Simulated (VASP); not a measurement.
# CaO (Fm-3m) in VASP: single point with PBE

Aim: the single point of CaO with PBE.

Program: VASP 6.6.1. These are calculated values, not measurements. Logs are shortened: lines on timing, memory, paths and dates and some standing lists are left out, and cuts for length are marked.

### Step 1. The cell of the first run

It takes space group Fm-3m (No. 225, cubic). Conventional cell: a = 4.949 Å, b = 4.949 Å, c = 4.949 Å, α = 90.00°, β = 90.00°, γ = 90.00°. Within 3.3 Å of Ca (site symmetry m-3m) lie 6 O at 2.47 Å. O (site symmetry m-3m) has 6 Ca at 2.47 Å within 3.3 Å.

### Step 2. Single point, PBE

Contents of POSCAR:

```
CaO
1.0
    0.0000000000      2.4745630000      2.4745630000
    2.4745630000      0.0000000000      2.4745630000
    2.4745630000      2.4745630000      0.0000000000
Ca O
1 1
Direct
    0.0000000000      0.0000000000      0.0000000000
    0.5000000000      0.5000000000      0.5000000000
```

Contents of INCAR.step1:

```
SYSTEM = CaO
PREC     = Accurate       ! precision mode
ENCUT    = 520            ! plane-wave cutoff, eV
EDIFF    = 1E-6           ! SCF threshold, eV
ISMEAR   = -1             ! smearing method
SIGMA    = 0.1            ! smearing width, eV
LREAL    = .FALSE.        ! projectors in reciprocal space
LASPH    = .TRUE.         ! aspherical terms in the spheres
NELM     = 120            ! most SCF steps
ALGO     = Normal         ! electronic algorithm
ISIF     = 2              ! what is computed and relaxed
LWAVE    = .FALSE.        ! write WAVECAR
LCHARG   = .TRUE.         ! write CHGCAR
GGA      = PE             ! functional
NBANDS   = 15             ! bands
GGA_COMPAT= .FALSE.      
NEDOS    = 2001           ! points of the DOS
LORBIT   = 11             ! projections on sites
```

Contents of KPOINTS.step1:

```
regular mesh
0
G
  9 9 9
  0 0 0
```

Contents of INCAR.step2:

```
SYSTEM = CaO
PREC     = Accurate       ! precision mode
ENCUT    = 520            ! plane-wave cutoff, eV
EDIFF    = 1E-6           ! SCF threshold, eV
ISMEAR   = -5             ! smearing method
SIGMA    = 0.1            ! smearing width, eV
LREAL    = .FALSE.        ! projectors in reciprocal space
LASPH    = .TRUE.         ! aspherical terms in the spheres
NELM     = 120            ! most SCF steps
ALGO     = Normal         ! electronic algorithm
ISIF     = 2              ! what is computed and relaxed
LWAVE    = .FALSE.        ! write WAVECAR
LCHARG   = .FALSE.        ! write CHGCAR
GGA      = PE             ! functional
LORBIT   = 11             ! projections on sites
NEDOS    = 2001           ! points of the DOS
ICHARG   = 11             ! starting density
GGA_COMPAT= .FALSE.
```

Contents of KPOINTS.step2:

```
regular mesh
0
G
  14 14 14
  0 0 0
```

Potentials or basis: VASP PAW PBE potentials, release 64 (Ca_sv, O).

The run is started by

```bash
cat potpaw_PBE.64/Ca_sv/POTCAR potpaw_PBE.64/O/POTCAR > POTCAR
cp INCAR.step1 INCAR
cp KPOINTS.step1 KPOINTS
mpirun -np 1 vasp_std > vasp.out
cp INCAR.step2 INCAR
cp KPOINTS.step2 KPOINTS
mpirun -np 1 vasp_std > vasp.out
```

OUTCAR:

```text
SYSTEM = CaO
   PREC = Accurate
   ENCUT = 520
   EDIFF = 1E-6
   ISMEAR = -5
   LREAL = .FALSE.
   LASPH = .TRUE.
   NELM = 120
   ISIF = 2
   GGA = PE
   LORBIT = 11
   ICHARG = 11

 ion  position               nearest neighbor table
   1  0.000  0.000  0.000-   2 2.47   2 2.47   2 2.47   2 2.47   2 2.47   2 2.47
   2  0.500  0.500  0.500-   1 2.47   1 2.47   1 2.47   1 2.47   1 2.47   1 2.47

  LATTYP: Found a face centered cubic cell.
 ALAT       =     4.9491260000

  Lattice vectors:

 A1 = (   0.0000000000,   2.4745630000,   2.4745630000)
 A2 = (   2.4745630000,   0.0000000000,   2.4745630000)
 A3 = (   2.4745630000,   2.4745630000,   0.0000000000)

Analysis of symmetry for initial positions (statically):
=====================================================================
 Subroutine PRICEL returns:
 Original cell was already a primitive cell.

 Routine SETGRP: Setting up the symmetry group for a
 face centered cubic supercell.

 Subroutine GETGRP returns: Found 48 space group operations
 (whereof 48 operations were pure point group operations)
 out of a pool of 48 trial point group operations.

The static configuration has the point symmetry O_h .

Analysis of symmetry for dynamics (positions and initial velocities):
=====================================================================
 Subroutine PRICEL returns:
 Original cell was already a primitive cell.

 Routine SETGRP: Setting up the symmetry group for a
 face centered cubic supercell.

 Subroutine GETGRP returns: Found 48 space group operations
 (whereof 48 operations were pure point group operations)
 out of a pool of 48 trial point group operations.

The dynamic configuration has the point symmetry O_h .

 Subroutine INISYM returns: Found 48 space group operations
 (whereof 48 operations are pure point group operations),
 and found     1 'primitive' translations

----------------------------------------------------------------------------------------

                                     Primitive cell

  volume of cell :      30.3058

  direct lattice vectors                    reciprocal lattice vectors
     0.000000000  2.474563000  2.474563000    -0.202055878  0.202055878  0.202055878
     2.474563000  0.000000000  2.474563000     0.202055878 -0.202055878  0.202055878
     2.474563000  2.474563000  0.000000000     0.202055878  0.202055878 -0.202055878

  length of vectors
     3.499560556  3.499560556  3.499560556     0.349971047  0.349971047  0.349971047

  position of ions in fractional coordinates (direct lattice)
     0.000000000  0.000000000  0.000000000
     0.500000000  0.500000000  0.500000000

  ion indices of the primitive-cell ions
   primitive index   ion index
                 1           1
                 2           2

----------------------------------------------------------------------------------------

 KPOINTS: regular mesh

Automatic generation of k-mesh.
 Grid dimensions read from file:
 generate k-points for:   14   14   14

 Generating k-lattice:

  Cartesian coordinates                     Fractional coordinates (reciprocal lattice)
    -0.014432563  0.014432563  0.014432563     0.071428571  0.000000000  0.000000000
     0.014432563 -0.014432563  0.014432563     0.000000000  0.071428571  0.000000000
     0.014432563  0.014432563 -0.014432563     0.000000000  0.000000000  0.071428571

  Length of vectors
     0.024997932  0.024997932  0.024997932

  Shift w.r.t. Gamma in fractional coordinates (k-lattice)
     0.000000000  0.000000000  0.000000000

 TETIRR: Found    389 inequivalent tetrahedra from    16464

 Subroutine IBZKPT returns following result:
 ===========================================

 Found    104 irreducible k-points:

 Following reciprocal coordinates:
            Coordinates               Weight
  0.000000  0.000000  0.000000      1.000000
  0.071429  0.000000  0.000000      8.000000
  0.142857  0.000000  0.000000      8.000000
  0.214286  0.000000  0.000000      8.000000
  0.285714  0.000000  0.000000      8.000000
  0.357143  0.000000  0.000000      8.000000
[... 16 lines left out ...]
  0.214286  0.142857  0.000000     24.000000
  0.285714  0.142857  0.000000     24.000000
 [... further k-points ...]
   k-points           NKPTS =    104   k-points in BZ     NKDIM =    104   number of bands    NBANDS=     12
   number of dos      NEDOS =   2001   number of ions     NIONS =      2
   total plane-waves  NPLWV =  21952
   dimension x,y,z NGX =    28 NGY =   28 NGZ =   28
   dimension x,y,z NGXF=    56 NGYF=   56 NGZF=   56
   ions per type =               1   1
   NGX,Y,Z   is equivalent  to a cutoff of  13.30, 13.30, 13.30 a.u.
   NGXF,Y,Z  is equivalent  to a cutoff of  26.60, 26.60, 26.60 a.u.
 SYSTEM =  CaO
   PREC   = accura    normal or accurate (medium, high low for compatibility)
   ISTART =      0    job   : 0-new  1-cont  2-samecut
   ICHARG =     11    charge: 1-file 2-atom 10-const
   ISPIN  =      1    spin polarized calculation?
   LNONCOLLINEAR =      F non collinear calculations
   LSORBIT =      F    spin-orbit coupling
   LASPH  =      T    aspherical Exc in radial PAW
   ENCUT  =  520.0 eV  38.22 Ry    6.18 a.u.   6.51  6.51  6.51*2*pi/ulx,y,z
   NELM   =    120;   NELMIN=  2; NELMDL=  0     # of ELM steps
   EDIFF  = 0.1E-05   stopping-criterion for ELM
   LREAL  =      F    real-space projection
   EDIFFG = 0.1E-04   stopping-criterion for IOM
   NSW    =      0    number of steps for IOM
   IBRION =     -1    ionic relax: 0-MD 1-quasi-New 2-CG
   NFREE  =      0    steps in history (QN), initial steepest desc. (CG)
   ISIF   =      2    stress and relaxation
   ISYM   =      2    0-nonsym 1-usesym 2-fastsym
   POTIM  = 0.5000    time-step for ionic-motion
   TEBEG  =    0.0;   TEEND  =   0.0 temperature during run
   PSTRESS=    0.0 pullay stress
   NELECT =      16.0000    total number of electrons
   NUPDOWN=      -1.0000    fix difference up-down
   EMIN   =  10.00;   EMAX   =-10.00  energy-range for DOS
   EFERMI =   0.00;   METHOD = LEGACY
   ISMEAR =    -5;   SIGMA  =   0.10  broadening in eV -4-tet -1-fermi 0-gaus
   EFERMI_NEDOS =   21; number of points for ismear=-14 and -15
   IALGO  =     38    algorithm
   IMIX   =      4    mixing-type and parameters
     AMIX     =   0.40;   BMIX     =  1.00
     AMIX_MAG =   1.60;   BMIX_MAG =  1.00
  volume/ion in A,a.u.               =      15.15       102.26
  Fermi-wavevector in a.u.,A,eV,Ry     =   1.323142  2.500375 23.819768  1.750704
  Thomas-Fermi vector in A             =   2.452771
   LORBIT       =     11    0 simple, 1 ext, 2 COOP (PROOUT), +10 PAW based schemes
   GGA     = PE    functional components
   LHFCALC =     F    Hartree Fock is set to
   AEXX    =    0.0000 exact exchange contribution
   IVDW    =     0    specifies the selected vdW correction
   LEPSILON=     F    determine dielectric tensor
   LRPA    =     F    only Hartree local field effects (RPA)
 non-spin polarized calculation
 Fermi weights with tetrahedron method with Bloechl corrections
  energy-cutoff  :      520.00
  volume of cell :       30.31
 maximum number of plane-waves:       869
 NGX is ok and might be reduce to    28

 number of electron      16.0000003 magnetization

 Free energy of the ion-electron system (eV)
  ---------------------------------------------------
  ext. energy  EPLUGINS =         0.00000000
  ---------------------------------------------------
  free energy    TOTEN  =       -12.76748189 eV

  energy without entropy =      -12.76748189  energy(sigma->0) =      -12.76748189

 E-fermi :   1.8885     XC(G=0): -10.0560

 val. band max:        1.8756164551   @ k =   0.0000   0.0000   0.0000
 cond. band min:       5.5180782943   @ k =   0.5000   0.5000   0.0000
 fundamental gap:      3.6424618392
 Fermi energy:         1.8885293411

 k-point     1 :       0.0000    0.0000    0.0000
  band No.  band energies     occupation
      1     -36.1338      2.00000
      2     -16.9508      2.00000
      3     -16.9508      2.00000
      4     -16.9508      2.00000
      5     -13.4913      2.00000
      6       1.8756      2.00000
      7       1.8756      2.00000
      8       1.8756      2.00000
      9       5.9127      0.00000
     10       7.8744      0.00000
     11       7.8744      0.00000
     12       7.8744      0.00000

 k-point     2 :       0.0714    0.0000    0.0000
  band No.  band energies     occupation
      1     -36.1304      2.00000
      2     -16.9976      2.00000
      3     -16.9529      2.00000
      4     -16.9529      2.00000
      5     -13.4397      2.00000
      6       1.6894      2.00000
      7       1.8134      2.00000
      8       1.8134      2.00000
      9       6.1516      0.00000
     10       7.8534      0.00000
     11       7.9532      0.00000
     12       7.9532      0.00000

 k-point     3 :       0.1429    0.0000    0.0000
  band No.  band energies     occupation
      1     -36.1209      2.00000
      2     -17.1226      2.00000
      3     -16.9589      2.00000
      4     -16.9589      2.00000
      5     -13.3018      2.00000
      6       1.2400      2.00000
      7       1.6467      2.00000
      8       1.6467      2.00000
      9       6.7540      0.00000
     10       7.8265      0.00000
     11       8.1798      0.00000
     12       8.1798      0.00000
[... 286 lines left out ...]
 k-point    23 :       0.2143    0.1429    0.0000
  band No.  band energies     occupation
      1     -36.1065      2.00000
      2     -17.2184      2.00000
      3     -16.9974      2.00000
      4     -16.9922      2.00000
      5     -13.1719      2.00000
      6       0.6520      2.00000
      7       1.5992      2.00000
      8       1.6368      2.00000
      9       7.1092      0.00000
     10       7.2921      0.00000
     11       8.8198      0.00000
     12       8.8529      0.00000

 k-point    24 :       0.2857    0.1429    0.0000
  band No.  band energies     occupation
      1     -36.0932      2.00000
      2     -17.3496      2.00000
      3     -17.0105      2.00000
      4     -17.0017      2.00000
      5     -13.0400      2.00000
      6       0.3488      2.00000
      7       1.3503      2.00000
      8       1.4677      2.00000
      9       7.1175      0.00000
     10       7.9542      0.00000
     11       9.1333      0.00000
     12       9.2364      0.00000

 [... further k-points ...]

------------------------ aborting loop because EDIFF is reached ----------------------------------------

  FORCE on cell =-STRESS in cart. coord.  units (eV):
  Direction    XX          YY          ZZ          XY          YZ          ZX
  --------------------------------------------------------------------------------------
  -------------------------------------------------------------------------------------
  Total       -1.1619642     -1.1619642     -1.1619642      0.0000000      0.0000000      0.0000000
  in kB      -61.4296137    -61.4296137    -61.4296137      0.0000000      0.0000000      0.0000000
  external PRESSURE =     -61.4296137 kB  Pullay stress =       0.0000000 kB

 VOLUME and BASIS-vectors are now :
 -----------------------------------------------------------------------------
  energy-cutoff  :      520.00
  volume of cell :       30.31
      direct lattice vectors                 reciprocal lattice vectors
     0.000000000  2.474563000  2.474563000    -0.202055878  0.202055878  0.202055878
     2.474563000  0.000000000  2.474563000     0.202055878 -0.202055878  0.202055878
     2.474563000  2.474563000  0.000000000     0.202055878  0.202055878 -0.202055878

 POSITION                                       TOTAL-FORCE (eV/Angst)
 -----------------------------------------------------------------------------------
      0.00000      0.00000      0.00000         0.000000      0.000000      0.000000
      2.47456      2.47456      2.47456        -0.000000     -0.000000     -0.000000
 -----------------------------------------------------------------------------------
    total drift:                                0.000000      0.000000      0.000000

  FREE ENERGIE OF THE ION-ELECTRON SYSTEM (eV)
  ---------------------------------------------------
  free  energy   TOTEN  =       -12.7674818853 eV

  energy  without entropy=      -12.7674818853  energy(sigma->0) =      -12.76748189

 total charge

# of ion       s       p       d       tot
------------------------------------------
    1        2.035   5.868   0.261   8.163
    2        1.548   3.417   0.000   4.965
--------------------------------------------------
tot          3.583   9.285   0.261  13.128
```

Run time: 37 s. Hardware: 1 thread of Intel Xeon (Emerald Rapids), shared host; peak memory 0.18 GiB.

What came out:

* Valence electrons inside the program's atomic spheres: Ca 8.16; O 4.96
